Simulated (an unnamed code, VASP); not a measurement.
Pt in VASP and in the unnamed code

Contents of INCAR:

```
PREC = Accurate ; ENCUT = 520
EDIFF = 1E-7 ; ISMEAR = -1
SIGMA = 0.08 ; LREAL = F
LASPH = T ; NELM = 100
ALGO = Normal ; ISIF = 2
LWAVE = F ; LCHARG = F
LDIPOL = T ; IDIPOL = 3
DIPOL = 0.5 0.5 0.500 ; GGA = PE
NBANDS = 39
```

Contents of KPOINTS:

```
regular mesh
0
Gamma
  12 12 1
```

Contents of POSCAR:

```
Pt
1.0
    2.8080030017      0.0000000000      0.0000000000
    0.0000000000      2.8080030017      0.0000000000
    0.0000000000      0.0000000000     22.8143000000
Pt
6
Direct
    0.2500000000      0.2500000000      0.2849089941
    0.7500000000      0.7500000000      0.3698160281
    0.2500000000      0.2500000000      0.4564641993
    0.7500000000      0.7500000000      0.5435358005
    0.2500000000      0.2500000000      0.6301839717
    0.7500000000      0.7500000000      0.7150910059
```

Input for the unnamed code:

```yaml
crystal:
  lattice:
    - [2.8080030017, 0.0, 0.0]
    - [0.0, 2.8080030017, 0.0]
    - [0.0, 0.0, 22.8143]
  atoms:
    - { symbol: Pt, position: [0.25, 0.25, 0.2849089941] }
    - { symbol: Pt, position: [0.75, 0.75, 0.3698160281] }
    - { symbol: Pt, position: [0.25, 0.25, 0.4564641993] }
    - { symbol: Pt, position: [0.75, 0.75, 0.5435358005] }
    - { symbol: Pt, position: [0.25, 0.25, 0.6301839717] }
    - { symbol: Pt, position: [0.75, 0.75, 0.7150910059] }
kpoints:
  mp_grid: { grid: [12, 12, 1] }
scf:
  occupations: { method: fermi_dirac, width: 0.08 }
hamiltonian:
  xc: pbe
  pseudopotentials: { kind: all_electron, lapw: { basis_error: 0.001 } }
output:
  forces: true
  stress: true
  eigenvalues: true
efield:
  axis: 3
  amplitude: 0
  dipole_correction: true
```

Alike in both runs: task single point; functional PBE; k mesh 12 × 12 × 1; occupations fermi-dirac, width 0.08 eV; no spin polarisation.

|  | VASP | unnamed code |
| --- | --- | --- |
| version | VASP 6.6.1 | unnamed code |
| potentials or method | VASP PAW PBE potentials, release 64 (Pt), cutoff 520 eV | all-electron LAPW, scalar-relativistic |

|  | VASP | unnamed code | unnamed code less VASP |
| --- | --- | --- | --- |
| rms of the force components (eV/Å) | 0.006 | 0.001 | -0.0050 |

Atom by atom the forces differ by 0.005 eV/Å (rms over components). The unnamed code ran all-electron here, and VASP with PAW potentials. The unnamed code's warnings: vacuum density over bound.

Neither program's run includes spin-orbit coupling.

Cost of the runs:

|  | VASP | unnamed code |
| --- | --- | --- |
| wall time | not given | 195 s |
| run on | 1 core | 2 threads |
| processor | Intel Xeon 6975P-C (Granite Rapids) | Intel Xeon Platinum 8375C (Ice Lake) |
| launch command | `mpirun -np 1 vasp_std > vasp.out` | `dft run input.yaml --threads 2 --pin off --max-ram 4096MiB --backend cpu --events-out ev --progress --plain --runs-dir out` |

Each run was timed once on a shared host, so it is rough. A time includes anything else that the run computed. The unnamed code was a development build. These times show the scale of the cost.
